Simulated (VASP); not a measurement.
A run of VASP 6.6.1:

File INCAR:

```
SYSTEM = InAs
PREC = Accurate
ENCUT = 400
EDIFF = 1E-6
ISMEAR = 0
SIGMA = 0.05
LREAL = .False.
LASPH = .True.
NELM = 120
ALGO = Normal
ISIF = 2
LWAVE = .False.
LCHARG = .False.
LDIPOL = .True.
IDIPOL = 3
DIPOL = 0.5 0.5 0.390
GGA = PE
IVDW = 12
NBANDS = 26
GGA_COMPAT = .False.
NELMDL = -8
```

KPOINTS

```
regular mesh
0
Gamma
  6 6 1
  0 0 0
```

The input POSCAR:

```
InAs
1.0
    4.3353547912      0.0000000000      0.0000000000
   -2.1676773956      3.7545273836      0.0000000000
    0.0000000000      0.0000000000     18.8390652132
In As
2 2
Direct
    0.3333333333      0.6666666667      0.2744049425
    0.6666666667      1.3333333333      0.5403168946
    0.6666666667      0.3333333333      0.2388653550
    1.0000000000      1.0000000000      0.5047773071
```

Potentials or basis: VASP PAW PBE potentials, release 64 (In_d, As).

Launch:

```sh
$ cat potpaw_PBE.64/In_d/POTCAR potpaw_PBE.64/As/POTCAR > POTCAR
$ mpirun -np 1 vasp_std > vasp.out
```

Hardware: 1 thread of AMD EPYC 9R45 96-Core Processor (Zen 5), on a shared host.

Q: Estimate the wall time of this run.

A: Run time: 36 s on 1 thread of AMD EPYC 9R45 96-Core Processor (Zen 5), on a shared host, peak memory 0.28 GiB. Counts: scf iterations 25, k points 7.
